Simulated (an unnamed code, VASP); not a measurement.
Two plane-wave programs on TaN

File INCAR:

```
ALGO = Normal ; EDIFF = 1E-6
ENCUT = 600 ; GGA = PE
GGA_COMPAT = F ; ISIF = 2
ISMEAR = 0 ; ISPIN = 2
LASPH = T ; LCHARG = F
LMAXMIX = 4 ; LORBIT = 11
LREAL = F ; LWAVE = F
MAGMOM = 0.65 0 ; NBANDS = 19
NELM = 200 ; PREC = Accurate
SIGMA = 0.1
```

Contents of KPOINTS:

```
k-points
0
Gamma
  4 4 4
```

The input POSCAR:

```
TaN
1.0
    2.9566000000      0.0000000000      0.0000000000
    0.0000000000      2.9566000000      0.0000000000
    0.0000000000      0.0000000000      2.8299300000
Ta N
1 1
Direct
    0.0000000000      0.0000000000      0.0000000000
    0.5000000000      0.5000000000      0.5000000000
```

Input for the unnamed code:

```yaml
crystal:
  lattice:
    - [2.9566, 0, 0]
    - [0, 2.9566, 0]
    - [0, 0, 2.82993]
  atoms:
    - { symbol: Ta, position: [0, 0, 0], spin: 0.65 }
    - { symbol: "N", position: [0.5, 0.5, 0.5] }
kpoints:
  mp_grid: { grid: [4, 4, 4], shift: [0, 0, 0] }
hamiltonian:
  xc: pbe
  pseudopotentials: { kind: paw }
magnetization:
  spin_polarized: true
scf:
  occupations: { method: gaussian, width: 0.1 }
```

Alike in both runs: task single point; functional PBE; k mesh 4 × 4 × 4; occupations gaussian, width 0.1 eV; collinear spin.

|  | VASP | unnamed code |
| --- | --- | --- |
| version | VASP 6.6.1 | unnamed-code development build |
| potentials or method | VASP PAW PBE potentials, release 64 (Ta_pv, N), cutoff 600 eV | PAW hard, scalar-relativistic |

The unnamed code gave:

* net moment per atom (μB): 0.22
* size of the moment on the site where the two differ most (μB): 0.28

Task: Estimate VASP's values.

Result: net moment per atom (μB): 0.22; size of the moment on the site where the two differ most (μB): 0.36.

Site moments also hang on the region over which each program counts them. The functional is the same, so the differences come from potentials, cutoffs and numerics.

The k mesh is coarse, so the values compare programs but aren't converged. Spin-orbit coupling is off throughout.
